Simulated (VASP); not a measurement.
# PdCl (I4/mmm) in VASP: single point with PBE

Aim: the single point of PdCl with PBE.

All numbers are computed with VASP 6.6.1; they aren't measurements. Logs are shortened: lines on timing, memory, paths and dates and some standing lists are left out, and cuts for length are marked.

### 1 The cell of the first run

It takes space group I4/mmm (No. 139, tetragonal). The conventional cell has a = 4.163 Å, b = 4.163 Å, c = 9.937 Å, α = 90.00°, β = 90.00°, γ = 90.00°. Within 3.0 Å of Pd (site symmetry 4mm) lie 5 Cl at 2.30 to 2.97 Å and 1 Pd at 2.31 Å. Within 3.1 Å of Cl (site symmetry 4mm) lie 5 Pd at 2.30 to 2.97 Å and 1 Cl at 3.04 Å.

### 2 Single point, PBE

POSCAR reads:

```
PdCl
1.0
    0.0000000000      4.1628520000      0.0000000000
    4.1628520000      0.0000000000      0.0000000000
    2.0814260000      2.0814260000     -4.9685660000
Pd Cl
2 2
Direct
    0.1160000000      0.1160000000      0.7680000000
    0.8840000000      0.8840000000      0.2320000000
    0.3470000000      0.3470000000      0.3060000000
    0.6530000000      0.6530000000      0.6940000000
```

INCAR.step1 reads:

```
SYSTEM = PdCl
ALGO = Normal ; EDIFF = 1E-6
ENCUT = 400 ; GGA = PE
GGA_COMPAT = .FALSE. ; ISIF = 2
ISMEAR = -1 ; LASPH = .TRUE.
LCHARG = .TRUE. ; LMAXMIX = 4
LORBIT = 11 ; LREAL = .FALSE.
LWAVE = .FALSE. ; NBANDS = 25
NEDOS = 2001 ; NELM = 120
PREC = Accurate ; SIGMA = 0.0523
```

KPOINTS.step1 reads:

```
k-points
0
G
  9 9 9
  0 0 0
```

INCAR.step2 reads:

```
SYSTEM = PdCl
ALGO = Normal ; EDIFF = 1E-6
ENCUT = 400 ; GGA = PE
GGA_COMPAT = .FALSE. ; ICHARG = 11
ISIF = 2 ; ISMEAR = -5
LASPH = .TRUE. ; LCHARG = .FALSE.
LMAXMIX = 4 ; LORBIT = 11
LREAL = .FALSE. ; LWAVE = .FALSE.
NBANDS = 25 ; NEDOS = 2001
NELM = 120 ; PREC = Accurate
SIGMA = 0.0523
```

KPOINTS.step2 reads:

```
k-points
0
G
  14 14 14
  0 0 0
```

Potentials or basis: VASP PAW PBE potentials, release 64 (Pd, Cl).

Started as:

```
$ cat potpaw_PBE.64/Pd/POTCAR potpaw_PBE.64/Cl/POTCAR > POTCAR
$ cp INCAR.step1 INCAR
$ cp KPOINTS.step1 KPOINTS
$ mpirun -np 1 vasp_std > vasp.out
$ cp INCAR.step2 INCAR
$ cp KPOINTS.step2 KPOINTS
$ mpirun -np 1 vasp_std > vasp.out
```

OUTCAR:

```text
SYSTEM = PdCl
   EDIFF = 1E-6
   ENCUT = 400
   GGA = PE
   ICHARG = 11
   ISIF = 2
   ISMEAR = -5
   LASPH = .TRUE.
   LORBIT = 11
   LREAL = .FALSE.
   NELM = 120
   PREC = Accurate

 ion  position               nearest neighbor table
   1  0.116  0.116  0.768-   3 2.30   2 2.31   4 2.97   4 2.97   4 2.97   4 2.97
   2  0.884  0.884  0.232-   4 2.30   1 2.31   3 2.97   3 2.97   3 2.97   3 2.97
   3  0.347  0.347  0.306-   1 2.30   2 2.97   2 2.97   2 2.97   2 2.97
   4  0.653  0.653  0.694-   2 2.30   1 2.97   1 2.97   1 2.97   1 2.97

  LATTYP: Found a body centered tetragonal cell.
 ALAT       =     4.1628520000
 C/A-ratio  =     2.3870971152

  Lattice vectors:

 A1 = (  -2.0814260000,   2.0814260000,   4.9685660000)
 A2 = (   2.0814260000,  -2.0814260000,   4.9685660000)
 A3 = (   2.0814260000,   2.0814260000,  -4.9685660000)

Analysis of symmetry for initial positions (statically):
=====================================================================
 Subroutine PRICEL returns:
 Original cell was already a primitive cell.

 Routine SETGRP: Setting up the symmetry group for a
 body centered tetragonal supercell.

 Subroutine GETGRP returns: Found 16 space group operations
 (whereof 16 operations were pure point group operations)
 out of a pool of 16 trial point group operations.

The static configuration has the point symmetry D_4h.

Analysis of symmetry for dynamics (positions and initial velocities):
=====================================================================
 Subroutine PRICEL returns:
 Original cell was already a primitive cell.

 Routine SETGRP: Setting up the symmetry group for a
 body centered tetragonal supercell.

 Subroutine GETGRP returns: Found 16 space group operations
 (whereof 16 operations were pure point group operations)
 out of a pool of 16 trial point group operations.

The dynamic configuration has the point symmetry D_4h.

 Subroutine INISYM returns: Found 16 space group operations
 (whereof 16 operations are pure point group operations),
 and found     1 'primitive' translations

----------------------------------------------------------------------------------------

                                     Primitive cell

  volume of cell :      86.1020

  direct lattice vectors                    reciprocal lattice vectors
     0.000000000  4.162852000  0.000000000     0.000000000  0.240219926  0.100632657
     4.162852000  0.000000000  0.000000000     0.240219926  0.000000000  0.100632657
     2.081426000  2.081426000 -4.968566000     0.000000000  0.000000000 -0.201265315

  length of vectors
     4.162852000  4.162852000  5.775059868     0.260446817  0.260446817  0.201265315

  position of ions in fractional coordinates (direct lattice)
     0.116000000  0.116000000  0.768000000
     0.884000000  0.884000000  0.232000000
     0.347000000  0.347000000  0.306000000
     0.653000000  0.653000000  0.694000000

  ion indices of the primitive-cell ions
   primitive index   ion index
                 1           1
                 2           2
                 3           3
                 4           4

----------------------------------------------------------------------------------------

 KPOINTS: k-points

Automatic generation of k-mesh.
 Grid dimensions read from file:
 generate k-points for:   14   14   14

 Generating k-lattice:

  Cartesian coordinates                     Fractional coordinates (reciprocal lattice)
     0.000000000  0.017158566  0.007188047     0.071428571  0.000000000  0.000000000
     0.017158566  0.000000000  0.007188047     0.000000000  0.071428571  0.000000000
     0.000000000  0.000000000 -0.014376094     0.000000000  0.000000000  0.071428571

  Length of vectors
     0.018603344  0.018603344  0.014376094

  Shift w.r.t. Gamma in fractional coordinates (k-lattice)
     0.000000000  0.000000000  0.000000000

 TETIRR: Found   7833 inequivalent tetrahedra from    16464

 Subroutine IBZKPT returns following result:
 ===========================================

 Found    244 irreducible k-points:

 Following reciprocal coordinates:
            Coordinates               Weight
  0.000000  0.000000  0.000000      1.000000
  0.071429  0.000000  0.000000      8.000000
  0.142857  0.000000  0.000000      8.000000
  0.214286  0.000000  0.000000      8.000000
  0.285714  0.000000  0.000000      8.000000
  0.357143  0.000000  0.000000      8.000000
[... 16 lines left out ...]
  0.214286  0.142857  0.000000     16.000000
  0.285714  0.142857 -0.000000     16.000000
 [... further k-points ...]
   k-points           NKPTS =    244   k-points in BZ     NKDIM =    244   number of bands    NBANDS=     25
   number of dos      NEDOS =   2001   number of ions     NIONS =      4
   total plane-waves  NPLWV =  31360
   dimension x,y,z NGX =    28 NGY =   28 NGZ =   40
   dimension x,y,z NGXF=    56 NGYF=   56 NGZF=   80
   ions per type =               2   2
   NGX,Y,Z   is equivalent  to a cutoff of  11.18, 11.18, 11.51 a.u.
   NGXF,Y,Z  is equivalent  to a cutoff of  22.36, 22.36, 23.03 a.u.
 SYSTEM =  PdCl
   PREC   = accura    normal or accurate (medium, high low for compatibility)
   ISTART =      0    job   : 0-new  1-cont  2-samecut
   ICHARG =     11    charge: 1-file 2-atom 10-const
   ISPIN  =      1    spin polarized calculation?
   LNONCOLLINEAR =      F non collinear calculations
   LSORBIT =      F    spin-orbit coupling
   LASPH  =      T    aspherical Exc in radial PAW
   ENCUT  =  400.0 eV  29.40 Ry    5.42 a.u.   6.79  6.79  9.42*2*pi/ulx,y,z
   NELM   =    120;   NELMIN=  2; NELMDL=  0     # of ELM steps
   EDIFF  = 0.1E-05   stopping-criterion for ELM
   LREAL  =      F    real-space projection
   EDIFFG = 0.1E-04   stopping-criterion for IOM
   NSW    =      0    number of steps for IOM
   IBRION =     -1    ionic relax: 0-MD 1-quasi-New 2-CG
   NFREE  =      0    steps in history (QN), initial steepest desc. (CG)
   ISIF   =      2    stress and relaxation
   ISYM   =      2    0-nonsym 1-usesym 2-fastsym
   POTIM  = 0.5000    time-step for ionic-motion
   TEBEG  =    0.0;   TEEND  =   0.0 temperature during run
   PSTRESS=    0.0 pullay stress
   NELECT =      34.0000    total number of electrons
   NUPDOWN=      -1.0000    fix difference up-down
   EMIN   =  10.00;   EMAX   =-10.00  energy-range for DOS
   EFERMI =   0.00;   METHOD = LEGACY
   ISMEAR =    -5;   SIGMA  =   0.05  broadening in eV -4-tet -1-fermi 0-gaus
   EFERMI_NEDOS =   21; number of points for ismear=-14 and -15
   IALGO  =     38    algorithm
   IMIX   =      4    mixing-type and parameters
     AMIX     =   0.40;   BMIX     =  1.00
     AMIX_MAG =   1.60;   BMIX_MAG =  1.00
  volume/ion in A,a.u.               =      21.53       145.26
  Fermi-wavevector in a.u.,A,eV,Ry     =   1.201057  2.269668 19.626906  1.442537
  Thomas-Fermi vector in A             =   2.336876
   LORBIT       =     11    0 simple, 1 ext, 2 COOP (PROOUT), +10 PAW based schemes
   GGA     = PE    functional components
   LHFCALC =     F    Hartree Fock is set to
   AEXX    =    0.0000 exact exchange contribution
   IVDW    =     0    specifies the selected vdW correction
   LEPSILON=     F    determine dielectric tensor
   LRPA    =     F    only Hartree local field effects (RPA)
 non-spin polarized calculation
 Fermi weights with tetrahedron method with Bloechl corrections
  energy-cutoff  :      400.00
  volume of cell :       86.10
 maximum number of plane-waves:      1601

 number of electron      33.9999987 magnetization

 Free energy of the ion-electron system (eV)
  ---------------------------------------------------
  ext. energy  EPLUGINS =         0.00000000
  ---------------------------------------------------
  free energy    TOTEN  =       -12.86522553 eV

  energy without entropy =      -12.86522553  energy(sigma->0) =      -12.86522553

 E-fermi :   4.2306     XC(G=0):  -9.9237

 val. band max:        4.2410492724   @ k =  -0.1429   0.5000   0.0714
 cond. band min:       4.1724333064   @ k =   0.0000   0.0000   0.1429
 fundamental gap:     -0.0686159659
 Fermi energy:         4.2305582236

 k-point     1 :       0.0000    0.0000    0.0000
  band No.  band energies     occupation
      1     -11.6556      2.00000
      2     -10.7790      2.00000
      3      -1.6815      2.00000
      4       0.2465      2.00000
      5       0.2465      2.00000
      6       0.7848      2.00000
[... 17 lines left out ...]
     24      12.9402      0.00000
     25      13.1873      0.00000

 k-point     2 :       0.0714    0.0000    0.0000
  band No.  band energies     occupation
      1     -11.6427      2.00000
      2     -10.7852      2.00000
      3      -1.6629      2.00000
      4       0.1786      2.00000
      5       0.2407      2.00000
      6       0.6697      2.00000
[... 17 lines left out ...]
     24      13.1153      0.00000
     25      13.6621      0.00000

 k-point     3 :       0.1429    0.0000    0.0000
  band No.  band energies     occupation
      1     -11.6051      2.00000
      2     -10.8040      2.00000
      3      -1.6088      2.00000
      4      -0.0060      2.00000
      5       0.2244      2.00000
      6       0.4087      2.00000
[... 552 lines left out ...]
 k-point    23 :       0.2143    0.1429    0.0000
  band No.  band energies     occupation
      1     -11.4780      2.00000
      2     -10.8851      2.00000
      3      -1.2969      2.00000
      4      -0.4804      2.00000
      5      -0.1453      2.00000
      6      -0.0673      2.00000
[... 17 lines left out ...]
     24      12.9594      0.00000
     25      14.1471      0.00000

 k-point    24 :       0.2857    0.1429   -0.0000
  band No.  band energies     occupation
      1     -11.4063      2.00000
      2     -10.9279      2.00000
      3      -1.1641      2.00000
      4      -0.7170      2.00000
      5      -0.3187      2.00000
      6      -0.1458      2.00000
[... 17 lines left out ...]
     24      12.8328      0.00000
     25      14.1254      0.00000

 [... further k-points ...]
[... 5 lines left out ...]
  --------------------------------------------------------------------------------------
  -------------------------------------------------------------------------------------
  Total       -3.5540507     -3.5540507     10.7033887      0.0000000     -0.0000000      0.0000000
  in kB      -66.1334518    -66.1334518    199.1676845      0.0000000     -0.0000000      0.0000000
  external PRESSURE =      22.3002603 kB  Pullay stress =       0.0000000 kB

 VOLUME and BASIS-vectors are now :
 -----------------------------------------------------------------------------
  energy-cutoff  :      400.00
  volume of cell :       86.10
      direct lattice vectors                 reciprocal lattice vectors
     0.000000000  4.162852000  0.000000000     0.000000000  0.240219926  0.100632657
     4.162852000  0.000000000  0.000000000     0.240219926  0.000000000  0.100632657
     2.081426000  2.081426000 -4.968566000     0.000000000  0.000000000 -0.201265315

 POSITION                                       TOTAL-FORCE (eV/Angst)
 -----------------------------------------------------------------------------------
      2.08143      2.08143     -3.81586         0.000000      0.000000      1.490328
      4.16285      4.16285     -1.15271        -0.000000     -0.000000     -1.490328
      2.08143      2.08143     -1.52038         0.000000      0.000000      1.044383
      4.16285      4.16285     -3.44818        -0.000000     -0.000000     -1.044383
 -----------------------------------------------------------------------------------
    total drift:                                0.000000      0.000000     -0.000000

  FREE ENERGIE OF THE ION-ELECTRON SYSTEM (eV)
  ---------------------------------------------------
  free  energy   TOTEN  =       -12.8652255306 eV

  energy  without entropy=      -12.8652255306  energy(sigma->0) =      -12.86522553

 total charge

# of ion       s       p       d       tot
------------------------------------------
    1        0.281   0.300   8.665   9.246
    2        0.281   0.300   8.665   9.246
    3        1.613   3.421   0.000   5.033
    4        1.613   3.421   0.000   5.033
--------------------------------------------------
tot          3.787   7.441  17.330  28.558
```

Run time: 4.3 min. Hardware: 1 thread of Intel Xeon (Emerald Rapids), shared host; peak memory 0.4 GiB.

What came out:

```yaml
Valence_electrons_inside_the_program's_atomic_spheres: Pd 9.25; Cl 5.03
```
